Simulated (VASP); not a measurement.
Here is a VASP 6.6.1 calculation.

Contents of POSCAR:

```
HfSi
1.0
    0.0000000000      2.5296670000      2.5296670000
    2.5296670000      0.0000000000      2.5296670000
    2.5296670000      2.5296670000      0.0000000000
Hf Si
1 1
Direct
    0.5000000000      0.5000000000      0.5000000000
    0.0000000000      0.0000000000      0.0000000000
```

INCAR.step1

```
SYSTEM = HfSi
PREC = Accurate
ENCUT = 550
ISMEAR = -1
SIGMA = 0.1
LREAL = .False.
LASPH = .True.
NELM = 120
NBANDS = 14
GGA = PE
ALGO = Normal
EDIFF = 1E-5
LWAVE = .True.
LCHARG = .False.
GGA_COMPAT = .False.
```

The input INCAR.step2:

```
SYSTEM = HfSi
PREC = Accurate
ENCUT = 550
EDIFF = 1E-6
ISMEAR = -1
SIGMA = 0.1
LREAL = .False.
LASPH = .True.
NELM = 120
ALGO = Normal
ISIF = 2
LWAVE = .False.
LCHARG = .False.
METAGGA = R2SCAN
LMIXTAU = .True.
NBANDS = 14
ISTART = 1
GGA_COMPAT = .False.
```

File KPOINTS:

```
regular mesh
0
Gamma
  11 11 11
  0 0 0
```

Potentials or basis: VASP PAW PBE potentials, release 64 (Hf_pv, Si).

Launch:

```console
$ cat potpaw_PBE.64/Hf_pv/POTCAR potpaw_PBE.64/Si/POTCAR > POTCAR
$ cp INCAR.step1 INCAR
$ mpirun -np 1 vasp_std > vasp.out
$ cp INCAR.step2 INCAR
$ mpirun -np 1 vasp_std > vasp.out
```

(1) Predict the band gap on the k mesh.

(2) What does it give for the pressure?

## Answers

(1) zero (bands 7 and 8 overlap by 0.58 eV).

(2) 27.2 GPa.

Caveat: the cell stands under pressure; the PAW data sets were made with another functional, which shifts forces and pressure a little; spin-orbit coupling is left out, which moves the levels of the heavy elements.

Run time: the r2SCAN single point behind this (2 atoms in its input) took 99 s on one MPI rank of Intel Xeon 8481C. The host was shared, so the time is rough.
